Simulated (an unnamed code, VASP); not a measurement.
## One calculation of Hf3Si2N, two programs

```xyz
6
Lattice="2.9851 0.0000 0.0000 0.0000 6.2789 0.0000 0.0000 0.0000 7.8758" Properties=species:S:1:pos:R:3 pbc="T T T"
Hf    0.0000    3.1395    5.4041
Hf    0.0000    3.1395    2.4717
Hf    1.4926    3.1395    0.0000
Si    0.0000    5.1789    0.0000
Si    0.0000    1.1001    0.0000
N     1.4926    0.0000    3.9379
```

Alike in both runs: functional PBE; k mesh 12 × 6 × 6; occupations gaussian, width 0.1 eV; no spin polarisation.

The unnamed code relaxed the structure, and its values are those at the end. VASP's run is a single point on that final structure, the one shown.

|  | VASP | unnamed code |
| --- | --- | --- |
| version | VASP 6.6.1 | unnamed code |
| potentials or method | VASP PAW PBE potentials, release 64 (Hf_pv, Si, N) | scalar-relativistic, plane waves, PAW |
| plane-wave cutoff (eV) | 520 | 420 |
| valence electrons in the cell | 43 | 91 |

|  | VASP | unnamed code | unnamed code less VASP |
| --- | --- | --- | --- |
| gap on the k mesh at the Fermi level (eV) | none | none | - |
| pressure (GPa) | -0.1 | 0.0 | +0.11 |
| rms of the force components (eV/Å) | 0.016 | 0.001 | -0.0150 |

A gap of «none» marks a metal or a gap that the smearing closes. With one functional, cell and mesh, what is left measures potentials, basis and numerics. VASP's potentials hold 43 valence electrons a cell and the unnamed code's 91, so a difference there can come from the potentials and not from the codes.

Neither program's run includes spin-orbit coupling.

Run times:

|  | unnamed code | VASP |
| --- | --- | --- |
| wall time | 9.1 min | not given |
| run on | 1 thread | 1 core |
| processor | Intel Xeon at 2.5 GHz (Skylake/Cascade Lake) | Intel Xeon Platinum 8259CL (Skylake/Cascade Lake) |
| launch command | `dft run input.yaml --threads 1 --pin off --max-ram 2560MiB --backend cpu --events-out ev --progress --plain --runs-dir out` | `mpirun -np 1 vasp_std > vasp.out` |

Each time is that of a single run on a shared host, so it is rough. The unnamed code's time covers its whole relaxation, of 5 steps. The unnamed code was a development build.
